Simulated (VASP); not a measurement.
# CdSe (Imm2) in VASP: further runs

Runs on CdSe. Level: PBE. Tasks: single point.

All numbers are computed with VASP 6.6.1; they aren't measurements. Logs are shortened: lines on timing, memory, paths and dates and some standing lists are left out, and cuts for length are marked.

### 1 The cell of the first run

Symmetry: Imm2, No. 44, orthorhombic system. Conventional cell: a = 4.191 Å, b = 4.540 Å, c = 5.927 Å, α = 90.00°, β = 90.00°, γ = 90.00°. Cd (site symmetry mm2) has 4 Se at 2.57 to 2.71 Å within 3.4 Å. Se (site symmetry mm2) has 4 Cd at 2.57 to 2.71 Å within 3.4 Å.

### 2 Single point, PBE

Input file INCAR:

```
PREC = Accurate
ENCUT = 500
EDIFF = 1E-6
ISMEAR = 0
SIGMA = 0.1
LREAL = F
LASPH = T
NELM = 120
ALGO = Normal
ISIF = 2
LWAVE = F
LCHARG = F
GGA = PE
NBANDS = 26
GGA_COMPAT = F
```

Input file KPOINTS:

```
regular mesh
0
Gamma
  4 4 4
```

Input file POSCAR:

```
CdSe
1.0
    4.1909898961      0.0000000000      0.0000000000
    0.0000000000      5.9269547539      0.0000000000
    0.0000000000      0.0000000000      4.5401583794
Cd Se
2 2
Direct
    0.0000000000      0.0000000000      0.0000000000
    0.5000000000      0.5000000000      0.5000056000
    0.5000000000      0.2500000000      0.0000000000
    0.0000000000      0.7500000000      0.5000056000
```

Potentials or basis: VASP PAW PBE potentials, release 64 (Cd, Se).

Command:

```
cat potpaw_PBE.64/Cd/POTCAR potpaw_PBE.64/Se/POTCAR > POTCAR
mpirun -np 1 vasp_std > vasp.out
```

OUTCAR:

```text
PREC = Accurate
   ENCUT = 500
   EDIFF = 1E-6
   ISMEAR = 0
   LREAL = F
   LASPH = T
   NELM = 120
   ISIF = 2
   GGA = PE

 ion  position               nearest neighbor table
   1  0.000  0.000  0.000-   3 2.57   3 2.57   4 2.71   4 2.71
   2  0.500  0.500  0.500-   4 2.57   4 2.57   3 2.71   3 2.71
   3  0.500  0.250  0.000-   1 2.57   1 2.57   2 2.71   2 2.71
   4  0.000  0.750  0.500-   2 2.57   2 2.57   1 2.71   1 2.71

  LATTYP: Found a simple orthorhombic cell.
 ALAT       =     4.1909898961
 B/A-ratio  =     1.0833140838
 C/A-ratio  =     1.4142135631

  Lattice vectors:

 A1 = (  -4.1909898961,   0.0000000000,   0.0000000000)
 A2 = (   0.0000000000,   0.0000000000,   4.5401583794)
 A3 = (   0.0000000000,   5.9269547539,   0.0000000000)

Analysis of symmetry for initial positions (statically):
=====================================================================
 Subroutine PRICEL returns:
 Original cell was already a primitive cell.

 Routine SETGRP: Setting up the symmetry group for a
 simple orthorhombic supercell.

 Subroutine GETGRP returns: Found  4 space group operations
 (whereof  2 operations were pure point group operations)
 out of a pool of  8 trial point group operations.

The static configuration has the point symmetry C_1h.
 The point group associated with its full space group is C_2v.

Analysis of symmetry for dynamics (positions and initial velocities):
=====================================================================
 Subroutine PRICEL returns:
 Original cell was already a primitive cell.

 Routine SETGRP: Setting up the symmetry group for a
 simple orthorhombic supercell.

 Subroutine GETGRP returns: Found  4 space group operations
 (whereof  2 operations were pure point group operations)
 out of a pool of  8 trial point group operations.

The dynamic configuration has the point symmetry C_1h.
 The point group associated with its full space group is C_2v.

 Subroutine INISYM returns: Found  4 space group operations
 (whereof  2 operations are pure point group operations),
 and found     1 'primitive' translations

----------------------------------------------------------------------------------------

                                     Primitive cell

  volume of cell :     112.7767

  direct lattice vectors                    reciprocal lattice vectors
     4.190989896  0.000000000  0.000000000     0.238607113  0.000000000  0.000000000
     0.000000000  5.926954754  0.000000000     0.000000000  0.168720708  0.000000000
     0.000000000  0.000000000  4.540158379     0.000000000  0.000000000  0.220256633

  length of vectors
     4.190989896  5.926954754  4.540158379     0.238607113  0.168720708  0.220256633

  position of ions in fractional coordinates (direct lattice)
     0.000000000  0.000000000  0.000000000
     0.500000000  0.500000000  0.500005600
     0.500000000  0.250000000  0.000000000
     0.000000000  0.750000000  0.500005600

  ion indices of the primitive-cell ions
   primitive index   ion index
                 1           1
                 2           2
                 3           3
                 4           4

----------------------------------------------------------------------------------------

 KPOINTS: regular mesh

Automatic generation of k-mesh.
 Grid dimensions read from file:
 generate k-points for:    4    4    4

 Generating k-lattice:

  Cartesian coordinates                     Fractional coordinates (reciprocal lattice)
     0.059651778  0.000000000  0.000000000     0.250000000  0.000000000  0.000000000
     0.000000000  0.042180177  0.000000000     0.000000000  0.250000000  0.000000000
     0.000000000  0.000000000  0.055064158     0.000000000  0.000000000  0.250000000

  Length of vectors
     0.059651778  0.042180177  0.055064158

  Shift w.r.t. Gamma in fractional coordinates (k-lattice)
     0.000000000  0.000000000  0.000000000

 Subroutine IBZKPT returns following result:
 ===========================================

 Found     27 irreducible k-points:

 Following reciprocal coordinates:
            Coordinates               Weight
  0.000000  0.000000  0.000000      1.000000
  0.250000  0.000000  0.000000      2.000000
  0.500000  0.000000  0.000000      1.000000
  0.000000  0.250000  0.000000      2.000000
  0.250000  0.250000  0.000000      4.000000
  0.500000  0.250000  0.000000      2.000000
[... 16 lines left out ...]
  0.250000  0.250000  0.500000      4.000000
  0.500000  0.250000  0.500000      2.000000
 [... further k-points ...]
   k-points           NKPTS =     27   k-points in BZ     NKDIM =     27   number of bands    NBANDS=     26
   number of dos      NEDOS =    301   number of ions     NIONS =      4
   total plane-waves  NPLWV =  55296
   dimension x,y,z NGX =    32 NGY =   48 NGZ =   36
   dimension x,y,z NGXF=    64 NGYF=   96 NGZF=   72
   ions per type =               2   2
   NGX,Y,Z   is equivalent  to a cutoff of  12.69, 13.46, 13.18 a.u.
   NGXF,Y,Z  is equivalent  to a cutoff of  25.39, 26.93, 26.36 a.u.
 SYSTEM =  unknown system
   PREC   = accura    normal or accurate (medium, high low for compatibility)
   ISTART =      0    job   : 0-new  1-cont  2-samecut
   ICHARG =      2    charge: 1-file 2-atom 10-const
   ISPIN  =      1    spin polarized calculation?
   LNONCOLLINEAR =      F non collinear calculations
   LSORBIT =      F    spin-orbit coupling
   LASPH  =      T    aspherical Exc in radial PAW
   ENCUT  =  500.0 eV  36.75 Ry    6.06 a.u.   7.64 10.81  8.28*2*pi/ulx,y,z
   NELM   =    120;   NELMIN=  2; NELMDL= -5     # of ELM steps
   EDIFF  = 0.1E-05   stopping-criterion for ELM
   LREAL  =      F    real-space projection
   EDIFFG = 0.1E-04   stopping-criterion for IOM
   NSW    =      0    number of steps for IOM
   IBRION =     -1    ionic relax: 0-MD 1-quasi-New 2-CG
   NFREE  =      0    steps in history (QN), initial steepest desc. (CG)
   ISIF   =      2    stress and relaxation
   ISYM   =      2    0-nonsym 1-usesym 2-fastsym
   POTIM  = 0.5000    time-step for ionic-motion
   TEBEG  =    0.0;   TEEND  =   0.0 temperature during run
   PSTRESS=    0.0 pullay stress
   NELECT =      36.0000    total number of electrons
   NUPDOWN=      -1.0000    fix difference up-down
   EMIN   =  10.00;   EMAX   =-10.00  energy-range for DOS
   EFERMI =   0.00;   METHOD = LEGACY
   ISMEAR =     0;   SIGMA  =   0.10  broadening in eV -4-tet -1-fermi 0-gaus
   EFERMI_NEDOS =   21; number of points for ismear=-14 and -15
   IALGO  =     38    algorithm
   IMIX   =      4    mixing-type and parameters
     AMIX     =   0.40;   BMIX     =  1.00
     AMIX_MAG =   1.60;   BMIX_MAG =  1.00
  volume/ion in A,a.u.               =      28.19       190.26
  Fermi-wavevector in a.u.,A,eV,Ry     =   1.118843  2.114307 17.031913  1.251810
  Thomas-Fermi vector in A             =   2.255478
   LORBIT       =      0    0 simple, 1 ext, 2 COOP (PROOUT), +10 PAW based schemes
   GGA     = PE    functional components
   LHFCALC =     F    Hartree Fock is set to
   AEXX    =    0.0000 exact exchange contribution
   IVDW    =     0    specifies the selected vdW correction
   LEPSILON=     F    determine dielectric tensor
   LRPA    =     F    only Hartree local field effects (RPA)
 non-spin polarized calculation
 Gauss-broadening in eV      SIGMA  =   0.10
  energy-cutoff  :      500.00
  volume of cell :      112.78
 maximum number of plane-waves:      2892
 NGX is ok and might be reduce to    32

 number of electron      36.0000010 magnetization

 Free energy of the ion-electron system (eV)
  ---------------------------------------------------
  ext. energy  EPLUGINS =         0.00000000
  ---------------------------------------------------
  free energy    TOTEN  =       -10.79649923 eV

  energy without entropy =      -10.79649844  energy(sigma->0) =      -10.79649884

 E-fermi :   1.2876     XC(G=0):  -8.8713

 val. band max:        1.0097836842   @ k =   0.0000   0.0000   0.0000
 cond. band min:       1.5653198411   @ k =   0.0000   0.0000   0.0000
 fundamental gap:      0.5555361569
 Fermi energy:         1.2875646058

 k-point     1 :       0.0000    0.0000    0.0000
  band No.  band energies     occupation
      1     -11.6605      2.00000
      2     -11.1658      2.00000
      3      -7.0657      2.00000
      4      -7.0035      2.00000
      5      -6.9777      2.00000
      6      -6.8462      2.00000
[... 18 lines left out ...]
     25      10.2762      0.00000
     26      10.7457      0.00000

 k-point     2 :       0.2500    0.0000    0.0000
  band No.  band energies     occupation
      1     -11.5122      2.00000
      2     -11.1636      2.00000
      3      -6.9378      2.00000
      4      -6.9373      2.00000
      5      -6.9220      2.00000
      6      -6.8780      2.00000
[... 18 lines left out ...]
     25       9.2205      0.00000
     26       9.2892      0.00000

 k-point     3 :       0.5000    0.0000    0.0000
  band No.  band energies     occupation
      1     -11.2606      2.00000
      2     -11.2606      2.00000
      3      -6.8768      2.00000
      4      -6.8768      2.00000
      5      -6.8421      2.00000
      6      -6.8421      2.00000
[... 18 lines left out ...]
     25       7.6586      0.00000
     26       7.6586      0.00000

 k-point     4 :       0.0000    0.2500    0.0000
  band No.  band energies     occupation
      1     -11.5871      2.00000
      2     -11.2364      2.00000
      3      -7.0364      2.00000
      4      -6.9641      2.00000
      5      -6.9407      2.00000
      6      -6.8765      2.00000
[... 18 lines left out ...]
     25       9.4143      0.00000
     26       9.8809      0.00000
[... 496 lines left out ...]
      1     -11.3235      2.00000
      2     -11.3235      2.00000
      3      -6.9699      2.00000
      4      -6.9699      2.00000
      5      -6.9119      2.00000
      6      -6.9119      2.00000
[... 18 lines left out ...]
     25       8.0805      0.00000
     26       8.0806      0.00000

 k-point    23 :       0.2500    0.2500    0.5000
  band No.  band energies     occupation
      1     -11.2499      2.00000
      2     -11.2499      2.00000
      3      -6.9089      2.00000
      4      -6.9089      2.00000
      5      -6.8328      2.00000
      6      -6.8328      2.00000
[... 18 lines left out ...]
     25       8.9574      0.00000
     26       8.9574      0.00000

 k-point    24 :       0.5000    0.2500    0.5000
  band No.  band energies     occupation
      1     -11.1757      2.00000
      2     -11.1757      2.00000
      3      -6.8349      2.00000
      4      -6.8349      2.00000
      5      -6.7703      2.00000
      6      -6.7703      2.00000
[... 18 lines left out ...]
     25       9.5783      0.00000
     26       9.5783      0.00000

 [... further k-points ...]

------------------------ aborting loop because EDIFF is reached ----------------------------------------

  FORCE on cell =-STRESS in cart. coord.  units (eV):
  Direction    XX          YY          ZZ          XY          YZ          ZX
  --------------------------------------------------------------------------------------
  -------------------------------------------------------------------------------------
  Total        5.0965969      2.5628705     -0.2966289      0.0000000      0.0000000      0.0000000
  in kB       72.4055142     36.4097761     -4.2141000      0.0000000      0.0000000      0.0000000
  external PRESSURE =      34.8670634 kB  Pullay stress =       0.0000000 kB

 VOLUME and BASIS-vectors are now :
 -----------------------------------------------------------------------------
  energy-cutoff  :      500.00
  volume of cell :      112.78
      direct lattice vectors                 reciprocal lattice vectors
     4.190989896  0.000000000  0.000000000     0.238607113  0.000000000  0.000000000
     0.000000000  5.926954754  0.000000000     0.000000000  0.168720708  0.000000000
     0.000000000  0.000000000  4.540158379     0.000000000  0.000000000  0.220256633

 POSITION                                       TOTAL-FORCE (eV/Angst)
 -----------------------------------------------------------------------------------
      0.00000      0.00000      0.00000         0.000000     -0.556323      0.000090
      2.09549      2.96348      2.27010         0.000000     -0.556323     -0.000090
      2.09549      1.48174      0.00000         0.000000      0.556323      0.000131
      0.00000      4.44522      2.27010         0.000000      0.556323     -0.000131
 -----------------------------------------------------------------------------------
    total drift:                                0.000000     -0.000269      0.000000

  FREE ENERGIE OF THE ION-ELECTRON SYSTEM (eV)
  ---------------------------------------------------
  free  energy   TOTEN  =       -10.7964992293 eV

  energy  without entropy=      -10.7964984425  energy(sigma->0) =      -10.79649884
```

It took 1.9 min on 1 thread of AMD EPYC 7R13, shared host; peak memory 0.26 GiB.

Results:

- Free energy: -10.7965 eV
- Pressure: 3.5 GPa
- Largest force: 0.556 eV/Å
- Band gap on the k mesh: 0.56 eV

Forces in eV/Å, atoms in the order of the input:
```
Cd   0.000 -0.556  0.000
Cd   0.000 -0.556  0.000
Se   0.000  0.556  0.000
Se   0.000  0.556  0.000
```

Stress tensor (GPa, compression positive):
```
 7.24  0.00  0.00
 0.00  3.64  0.00
 0.00  0.00 -0.42
```

Caveat: the stress differs along the axes, from -0 to 7 GPa; semilocal functionals underestimate gaps, and a narrow one can read as zero.

[end of part 1 of 2]
